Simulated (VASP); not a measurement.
Here is a VASP 6.6.1 calculation.

The input INCAR:

```
SYSTEM = AlAs
  PREC = Accurate
  ENCUT = 500
  EDIFF = 1E-6
  ISMEAR = 0
  SIGMA = 0.02
  LREAL = .FALSE.
  LASPH = .TRUE.
  NELM = 120
  ALGO = Normal
  ISIF = 2
  LWAVE = .FALSE.
  LCHARG = .FALSE.
  GGA = PS
  NBANDS = 16
  GGA_COMPAT = .FALSE.
```

KPOINTS

```
Automatic mesh
0
G
  8 6 8
  0 0 0
```

Contents of POSCAR:

```
AlAs
1.0
    4.0045550873      0.0000000000      0.0000000000
    0.0000000000      5.6632961158      0.0000000000
    0.0000000000      0.0000000000      4.0180828322
Al As
2 2
Direct
    0.0000000000      0.0002612513      0.0000000000
    0.5000000000      0.5002612513      0.5000000000
    0.0000000000      0.2497387487      0.5000000000
    0.5000000000      0.7497387487      0.0000000000
```

Potentials or basis: VASP PAW PBE potentials, release 64 (Al, As).

Run with:

```sh
$ cat potpaw_PBE.64/Al/POTCAR potpaw_PBE.64/As/POTCAR > POTCAR
$ mpirun -np 1 vasp_std > vasp.out
```

(1) Estimate the band gap on the k mesh.

(2) Estimate the pressure.

## Answers

(1) 1.31 eV.

(2) 0.5 GPa.

Caveat: the PAW data sets were made with another functional, which shifts forces and pressure a little.

Timing: the PBEsol single point behind this (4 atoms in its input) took 2 min of wall time on one MPI rank of Intel Xeon 6975P-C. The host was shared with other jobs.
